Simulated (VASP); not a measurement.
# LiNbO3 (Cc) in VASP: further runs

The runs below take LiNbO3 through single point, with LDA.

Program: VASP 6.6.1. These are calculated values, not measurements. Logs are shortened: lines on timing, memory, paths and dates and some standing lists are left out, and cuts for length are marked.

## (1) The cell of the first run

The structure is monoclinic, space group Cc (No. 9). Conventional cell: a = 8.875 Å, b = 5.124 Å, c = 5.401 Å, α = 90.00°, β = 123.21°, γ = 90.00°. Within 2.4 Å of Li (site symmetry 1) lie 3 O at 1.77 to 2.08 Å. Nb (site symmetry 1) has 6 O at 1.80 to 2.13 Å within 2.4 Å. O (site symmetry 1) has 2 Nb at 1.80 to 2.13 Å and 1 Li at 1.93 Å within 2.4 Å. Within 2.4 Å of O (site symmetry 1) lie 1 Li at 1.77 Å and 2 Nb at 1.94 to 2.10 Å. Within 2.4 Å of O (site symmetry 1) lie 2 Nb at 1.84 to 2.01 Å and 1 Li at 2.08 Å.

## (2) Single point, LDA (mode 26 (533.1 1/cm) frozen in, largest displacement +0.175 Å)

Contents of INCAR:

```
PREC     = Accurate       # precision mode
ENCUT    = 520            # plane-wave cutoff, eV
EDIFF    = 1E-6           # SCF threshold, eV
ISMEAR   = 0              # smearing method
SIGMA    = 0.05           # smearing width, eV
LREAL    = False          # projectors in reciprocal space
LASPH    = True           # aspherical terms in the spheres
NELM     = 80             # most SCF steps
ALGO     = Normal         # electronic algorithm
ISIF     = 2              # what is computed and relaxed
LWAVE    = False          # write WAVECAR
LCHARG   = True           # write CHGCAR
GGA      = CA             # functional
LELF     = True           # ELF
LVHAR    = True         
NBANDS   = 45             # bands
```

Contents of KPOINTS:

```
Automatic mesh
0
Gamma
  6 6 6
```

Contents of POSCAR:

```
LiNbO3
1.0
    2.5620337041      1.4791908488      4.5184286557
   -2.5620337041      1.4791908488      4.5184286557
    0.0000000000     -2.9583816974      4.5184286558
Li Nb O
2 2 6
Direct
    0.2556595580      0.2556595580      0.2386808840
    0.7556595580      0.7556595580      0.7386808840
    0.0035692918     -0.0035024457     -0.0000668461
    0.4964975543      0.5035692918      0.4999331539
    0.1478946652      0.3970263500      0.7351149073
    0.7574425464      0.0928820289      0.3846574634
    0.3420137137      0.7574425464      0.1355257786
    0.8970263500      0.6478946652      0.2351149073
    0.2574425464      0.8420137137      0.6355257786
    0.5928820289      0.2574425464      0.8846574634
```

Potentials or basis: VASP PAW LDA potentials, release 64 (Li_sv, Nb_sv, O).

Command:

```bash
cat potpaw_LDA.64/Li_sv/POTCAR potpaw_LDA.64/Nb_sv/POTCAR potpaw_LDA.64/O/POTCAR > POTCAR
mpirun -np 1 vasp_std > vasp.out
```

OUTCAR:

```text
PREC = Accurate
   ENCUT = 520
   EDIFF = 1E-6
   ISMEAR = 0
   LREAL = False
   LASPH = True
   NELM = 80
   ISIF = 2
   GGA = CA

 ion  position               nearest neighbor table
   1  0.256  0.256  0.239-  10 1.77   8 1.93   9 2.08
   2  0.756  0.756  0.739-   6 1.77   5 1.93   7 2.08
   3  0.004  0.996  1.000-   8 1.80   7 1.84   6 1.94   9 2.01  10 2.10   5 2.13
   4  0.496  0.504  0.500-   5 1.80   9 1.84  10 1.94   7 2.01   6 2.10   8 2.13
   5  0.148  0.397  0.735-   4 1.80   2 1.93   3 2.13
   6  0.757  0.093  0.385-   2 1.77   3 1.94   4 2.10
   7  0.342  0.757  0.136-   3 1.84   4 2.01   2 2.08
   8  0.897  0.648  0.235-   3 1.80   1 1.93   4 2.13
   9  0.257  0.842  0.636-   4 1.84   3 2.01   1 2.08
  10  0.593  0.257  0.885-   1 1.77   4 1.94   3 2.10

  LATTYP: Found a trigonal (rhomboedric) cell.
 ALAT       =     5.4007610376
 COS(alpha) =     0.5499199643

  Lattice vectors:

 A1 = (   2.5620337041,   1.4791908488,   4.5184286557)
 A2 = (  -2.5620337041,   1.4791908488,   4.5184286557)
 A3 = (   0.0000000000,  -2.9583816974,   4.5184286558)

Analysis of symmetry for initial positions (statically):
=====================================================================
 Subroutine PRICEL returns:
 Original cell was already a primitive cell.

 Routine SETGRP: Setting up the symmetry group for a
 trigonal (rhombohedral) supercell.

 Subroutine GETGRP returns: Found  2 space group operations
 (whereof  1 operations were pure point group operations)
 out of a pool of 12 trial point group operations.

The static configuration has the point symmetry C_1 .
 The point group associated with its full space group is C_1h.

Analysis of symmetry for dynamics (positions and initial velocities):
=====================================================================
 Subroutine PRICEL returns:
 Original cell was already a primitive cell.

 Routine SETGRP: Setting up the symmetry group for a
 trigonal (rhombohedral) supercell.

 Subroutine GETGRP returns: Found  2 space group operations
 (whereof  1 operations were pure point group operations)
 out of a pool of 12 trial point group operations.

The dynamic configuration has the point symmetry C_1 .
 The point group associated with its full space group is C_1h.

 Subroutine INISYM returns: Found  2 space group operations
 (whereof  1 operations are pure point group operations),
 and found     1 'primitive' translations

----------------------------------------------------------------------------------------

                                     Primitive cell

  volume of cell :     102.7419

  direct lattice vectors                    reciprocal lattice vectors
     2.562033704  1.479190849  4.518428656     0.195157464  0.112674214  0.073771959
    -2.562033704  1.479190849  4.518428656    -0.195157464  0.112674214  0.073771959
     0.000000000 -2.958381697  4.518428656     0.000000000 -0.225348429  0.073771959

  length of vectors
     5.400761038  5.400761038  5.400761038     0.237116461  0.237116461  0.237116461

  position of ions in fractional coordinates (direct lattice)
     0.255659558  0.255659558  0.238680884
     0.755659558  0.755659558  0.738680884
     0.003569292  0.996497554  0.999933154
     0.496497554  0.503569292  0.499933154
     0.147894665  0.397026350  0.735114907
     0.757442546  0.092882029  0.384657463
     0.342013714  0.757442546  0.135525779
     0.897026350  0.647894665  0.235114907
     0.257442546  0.842013714  0.635525779
     0.592882029  0.257442546  0.884657463

  ion indices of the primitive-cell ions
   primitive index   ion index
                 1           1
                 2           2
                 3           3
                 4           4
                 5           5
                 6           6
                 7           7
                 8           8
                 9           9
                10          10

----------------------------------------------------------------------------------------

 KPOINTS: Automatic mesh

Automatic generation of k-mesh.
 Grid dimensions read from file:
 generate k-points for:    6    6    6

 Generating k-lattice:

  Cartesian coordinates                     Fractional coordinates (reciprocal lattice)
     0.032526244  0.018779036  0.012295326     0.166666667 -0.000000000  0.000000000
    -0.032526244  0.018779036  0.012295326    -0.000000000  0.166666667  0.000000000
     0.000000000 -0.037558071  0.012295326     0.000000000  0.000000000  0.166666667

  Length of vectors
     0.039519410  0.039519410  0.039519410

  Shift w.r.t. Gamma in fractional coordinates (k-lattice)
     0.000000000  0.000000000  0.000000000

 Subroutine IBZKPT returns following result:
 ===========================================

 Found     68 irreducible k-points:

 Following reciprocal coordinates:
            Coordinates               Weight
  0.000000  0.000000  0.000000      1.000000
  0.166667 -0.000000  0.000000      4.000000
  0.000000  0.000000  0.166667      2.000000
  0.333333 -0.000000  0.000000      4.000000
 -0.000000 -0.000000  0.333333      2.000000
  0.500000  0.000000  0.000000      2.000000
[... 16 lines left out ...]
  0.500000  0.333333 -0.000000      4.000000
  0.500000  0.000000 -0.333333      4.000000
 [... further k-points ...]
   k-points           NKPTS =     68   k-points in BZ     NKDIM =     68   number of bands    NBANDS=     45
   number of dos      NEDOS =    301   number of ions     NIONS =     10
   total plane-waves  NPLWV =  64000
   dimension x,y,z NGX =    40 NGY =   40 NGZ =   40
   dimension x,y,z NGXF=    80 NGYF=   80 NGZF=   80
   ions per type =               2   2   6
   NGX,Y,Z   is equivalent  to a cutoff of  12.31, 12.31, 12.31 a.u.
   NGXF,Y,Z  is equivalent  to a cutoff of  24.63, 24.63, 24.63 a.u.
 SYSTEM =  unknown system
   PREC   = accura    normal or accurate (medium, high low for compatibility)
   ISTART =      0    job   : 0-new  1-cont  2-samecut
   ICHARG =      2    charge: 1-file 2-atom 10-const
   ISPIN  =      1    spin polarized calculation?
   LNONCOLLINEAR =      F non collinear calculations
   LSORBIT =      F    spin-orbit coupling
   LASPH  =      T    aspherical Exc in radial PAW
   ENCUT  =  520.0 eV  38.22 Ry    6.18 a.u.  10.04 10.04 10.04*2*pi/ulx,y,z
   NELM   =     80;   NELMIN=  2; NELMDL= -5     # of ELM steps
   EDIFF  = 0.1E-05   stopping-criterion for ELM
   LREAL  =      F    real-space projection
   EDIFFG = 0.1E-04   stopping-criterion for IOM
   NSW    =      0    number of steps for IOM
   IBRION =     -1    ionic relax: 0-MD 1-quasi-New 2-CG
   NFREE  =      0    steps in history (QN), initial steepest desc. (CG)
   ISIF   =      2    stress and relaxation
   ISYM   =      2    0-nonsym 1-usesym 2-fastsym
   POTIM  = 0.5000    time-step for ionic-motion
   TEBEG  =    0.0;   TEEND  =   0.0 temperature during run
   PSTRESS=    0.0 pullay stress
   NELECT =      68.0000    total number of electrons
   NUPDOWN=      -1.0000    fix difference up-down
   EMIN   =  10.00;   EMAX   =-10.00  energy-range for DOS
   EFERMI =   0.00;   METHOD = LEGACY
   ISMEAR =     0;   SIGMA  =   0.05  broadening in eV -4-tet -1-fermi 0-gaus
   EFERMI_NEDOS =   21; number of points for ismear=-14 and -15
   IALGO  =     38    algorithm
   IMIX   =      4    mixing-type and parameters
     AMIX     =   0.40;   BMIX     =  1.00
     AMIX_MAG =   1.60;   BMIX_MAG =  1.00
  volume/ion in A,a.u.               =      10.27        69.33
  Fermi-wavevector in a.u.,A,eV,Ry     =   1.426687  2.696047 27.693767  2.035434
  Thomas-Fermi vector in A             =   2.546937
   LORBIT       =      0    0 simple, 1 ext, 2 COOP (PROOUT), +10 PAW based schemes
   GGA     = CA    functional components
   LHFCALC =     F    Hartree Fock is set to
   AEXX    =    0.0000 exact exchange contribution
   IVDW    =     0    specifies the selected vdW correction
   LEPSILON=     F    determine dielectric tensor
   LRPA    =     F    only Hartree local field effects (RPA)
 non-spin polarized calculation
 Gauss-broadening in eV      SIGMA  =   0.05
  energy-cutoff  :      520.00
  volume of cell :      102.74
 maximum number of plane-waves:      2804
   NGX = 21   NGY = 21   NGZ = 21

 number of electron      68.0000000 magnetization

 Free energy of the ion-electron system (eV)
  ---------------------------------------------------
  ext. energy  EPLUGINS =         0.00000000
  ---------------------------------------------------
  free energy    TOTEN  =       -86.02529660 eV

  energy without entropy =      -86.02529660  energy(sigma->0) =      -86.02529660

 E-fermi :   4.2373     XC(G=0): -11.4744

 val. band max:        3.8823076515   @ k =   0.1667  -0.0000  -0.1667
 cond. band min:       6.6332529320   @ k =   0.5000   0.5000   0.0000
 fundamental gap:      2.7509452805
 Fermi energy:         4.2372985034

 k-point     1 :       0.0000    0.0000    0.0000
  band No.  band energies     occupation
      1     -50.0178      2.00000
      2     -49.9981      2.00000
      3     -37.7668      2.00000
      4     -37.7638      2.00000
      5     -26.6807      2.00000
      6     -26.5740      2.00000
[... 37 lines left out ...]
     44      14.6313      0.00000
     45      14.7282      0.00000

 k-point     2 :       0.1667   -0.0000    0.0000
  band No.  band energies     occupation
      1     -50.0165      2.00000
      2     -49.9994      2.00000
      3     -37.7666      2.00000
      4     -37.7640      2.00000
      5     -26.6688      2.00000
      6     -26.5680      2.00000
[... 1048 lines left out ...]
 k-point    24 :       0.5000    0.0000   -0.3333
  band No.  band energies     occupation
      1     -50.0108      2.00000
      2     -50.0050      2.00000
      3     -37.7659      2.00000
      4     -37.7649      2.00000
      5     -26.6829      2.00000
      6     -26.5694      2.00000
[... 37 lines left out ...]
     44      13.7452      0.00000
     45      14.1054      0.00000

 [... further k-points ...]

------------------------ aborting loop because EDIFF is reached ----------------------------------------

  FORCE on cell =-STRESS in cart. coord.  units (eV):
  Direction    XX          YY          ZZ          XY          YZ          ZX
  --------------------------------------------------------------------------------------
  -------------------------------------------------------------------------------------
  Total        4.8947722      5.0960809      5.6905475      0.0000000      2.3458796      0.0000000
  in kB       76.3300135     79.4692592     88.7394847      0.0000000     36.5820945      0.0000000
  external PRESSURE =      81.5129191 kB  Pullay stress =       0.0000000 kB

 VOLUME and BASIS-vectors are now :
 -----------------------------------------------------------------------------
  energy-cutoff  :      520.00
  volume of cell :      102.74
      direct lattice vectors                 reciprocal lattice vectors
     2.562033704  1.479190849  4.518428656     0.195157464  0.112674214  0.073771959
    -2.562033704  1.479190849  4.518428656    -0.195157464  0.112674214  0.073771959
     0.000000000 -2.958381697  4.518428656     0.000000000 -0.225348429  0.073771959

 POSITION                                       TOTAL-FORCE (eV/Angst)
 -----------------------------------------------------------------------------------
      0.00000      0.05023      3.38882        -0.114026     -0.473807      0.017758
      0.00000      0.05023     10.16646         0.114026     -0.473807      0.017758
     -2.54392     -1.47889      9.03686        -2.245358      0.762130      0.130282
     -0.01812      0.00030      6.77764         2.245358      0.762130      0.130282
     -0.63828     -1.36871      5.78375        -0.653013     -2.417020     -2.762140
      1.70263      0.11983      5.58018        -1.721210      1.016205      1.008652
     -1.06434      1.22537      5.58018         2.160045      1.112491      1.605448
      0.63828      1.58967      8.04297         0.653013     -2.417020     -2.762140
     -1.49769     -0.25382      7.83939        -2.160045      1.112491      1.605448
      0.85941     -1.35936      7.83939         1.721210      1.016205      1.008652
 -----------------------------------------------------------------------------------
    total drift:                               -0.000000      0.000610     -0.000812

  FREE ENERGIE OF THE ION-ELECTRON SYSTEM (eV)
  ---------------------------------------------------
  free  energy   TOTEN  =       -86.0252966015 eV

  energy  without entropy=      -86.0252966015  energy(sigma->0) =      -86.02529660
```

Run time: 7.6 min. Hardware: 1 thread of Intel Xeon 6975P-C, shared host; peak memory 0.37 GiB.

What came out:

* Free energy: -86.0253 eV
* Largest force: 3.728 eV/Å
* Band gap on the k mesh: 2.75 eV, indirect (least direct gap 2.90 eV)

Forces in eV/Å, atoms in the order of the input:
```
Li  -0.114 -0.474  0.018
Li   0.114 -0.474  0.018
Nb  -2.245  0.762  0.130
Nb   2.245  0.762  0.130
O   -0.653 -2.417 -2.762
O   -1.721  1.016  1.009
O    2.160  1.112  1.605
O    0.653 -2.417 -2.762
O   -2.160  1.112  1.605
O    1.721  1.016  1.009
```

Levels at points of the mesh, in eV from the valence-band top:
```tsv
k point	band 32	band 33	band 34	band 35	band 36	band 37
(0.00, 0.00, 0.00)	-0.24	-0.23	-0.10	2.80	2.86	3.05
(0.50, 0.00, 0.00)	-0.49	-0.23	-0.07	3.87	4.14	4.38
(0.00, 0.00, 0.50)	-0.47	-0.16	-0.16	4.03	4.03	4.47
(0.50, 0.50, 0.00)	-0.38	-0.31	-0.27	2.75	3.71	4.21
(0.50, 0.00, 0.50)	-0.53	-0.33	-0.29	2.84	3.77	4.12
(0.50, 0.50, 0.50)	-0.54	-0.17	-0.17	4.16	4.16	4.55
```

Caveat: the cell differs from its parent crystal (mode 26 (533.1 1/cm) frozen in, largest displacement +0.175 Å); the cutoff is under 1.25 times the usual one of these potentials, so pressure, stress and relaxed cells hold a basis-set (Pulay) error; forces of over 1 eV/Å act on the atoms, so gaps and moduli don't describe the material at rest. A k mesh can miss the band edges.

## (3) Single point, LDA (mode 26 (533.1 1/cm) frozen in, largest displacement +0.125 Å)

Contents of INCAR:

```
PREC = Accurate
ENCUT = 520
EDIFF = 1E-6
ISMEAR = 0
SIGMA = 0.05
LREAL = F
LASPH = T
NELM = 60
ALGO = Normal
ISIF = 2
LWAVE = F
LCHARG = T
GGA = CA
LELF = T
LVHAR = T
NBANDS = 45
```

KPOINTS is that of step 2.

Contents of POSCAR:

```
LiNbO3
1.0
    2.5620337041      1.4791908488      4.5184286557
   -2.5620337041      1.4791908488      4.5184286557
    0.0000000000     -2.9583816974      4.5184286558
Li Nb O
2 2 6
Direct
    0.2540425414      0.2540425414      0.2419149171
    0.7540425414      0.7540425414      0.7419149171
    0.0025494941     -0.0025017469     -0.0000477472
    0.4974982531      0.5025494941      0.4999522528
    0.1414773773      0.3906090621      0.7393677909
    0.7553161045      0.1021826371      0.3817741431
    0.3513143219      0.7553161045      0.1326424583
    0.8906090621      0.6414773773      0.2393677909
    0.2553161045      0.8513143219      0.6326424583
    0.6021826371      0.2553161045      0.8817741431
```

Potentials or basis: VASP PAW LDA potentials, release 64 (Li_sv, Nb_sv, O).

Command:

```bash
cat potpaw_LDA.64/Li_sv/POTCAR potpaw_LDA.64/Nb_sv/POTCAR potpaw_LDA.64/O/POTCAR > POTCAR
mpirun -np 1 vasp_std > vasp.out
```

Wall time 7.3 min (1 thread of Intel Xeon 6975P-C, shared host); peak memory 0.37 GiB.

It converged, with:

```
Free energy            : -86.7000 eV
Largest force          : 2.403 eV/Å
Band gap on the k mesh : 2.68 eV, indirect (least direct gap 2.80 eV)
```

Forces in eV/Å, atoms in the order of the input:
```
Li  -0.056 -0.305  0.006
Li   0.056 -0.305  0.006
Nb  -1.449  0.294  0.049
Nb   1.449  0.294  0.049
O   -0.324 -1.542 -1.813
O   -1.206  0.747  0.733
O    1.422  0.806  1.025
O    0.324 -1.542 -1.813
O   -1.422  0.806  1.025
O    1.206  0.747  0.733
```

Levels at points of the mesh, in eV from the valence-band top:
| k point | band 30 | band 31 | band 32 | band 33 | band 34 | band 35 | band 36 | band 37 | band 38 | band 39 |
| --- | --- | --- | --- | --- | --- | --- | --- | --- | --- | --- |
| (0.00, 0.00, 0.00) | -0.29 | -0.28 | -0.26 | -0.22 | -0.06 | 2.73 | 2.76 | 2.95 | 4.88 | 4.90 |
| (0.50, 0.00, 0.00) | -0.55 | -0.48 | -0.40 | -0.23 | -0.11 | 3.99 | 4.17 | 4.39 | 4.50 | 4.66 |
| (0.00, 0.00, 0.50) | -0.54 | -0.41 | -0.41 | -0.18 | -0.18 | 4.11 | 4.11 | 4.44 | 4.44 | 4.67 |
| (0.50, 0.50, 0.00) | -1.14 | -0.94 | -0.41 | -0.32 | -0.28 | 2.68 | 3.71 | 4.15 | 4.53 | 5.27 |
| (0.50, 0.00, 0.50) | -1.13 | -0.79 | -0.52 | -0.32 | -0.30 | 2.73 | 3.74 | 4.11 | 4.53 | 5.28 |
| (0.50, 0.50, 0.50) | -0.65 | -0.47 | -0.47 | -0.21 | -0.21 | 4.23 | 4.23 | 4.54 | 4.54 | 4.89 |

Caveat: the cell differs from its parent crystal (mode 26 (533.1 1/cm) frozen in, largest displacement +0.125 Å); the cutoff is under 1.25 times the usual one of these potentials, so pressure, stress and relaxed cells hold a basis-set (Pulay) error; forces of over 1 eV/Å act on the atoms, so gaps and moduli don't describe the material at rest.
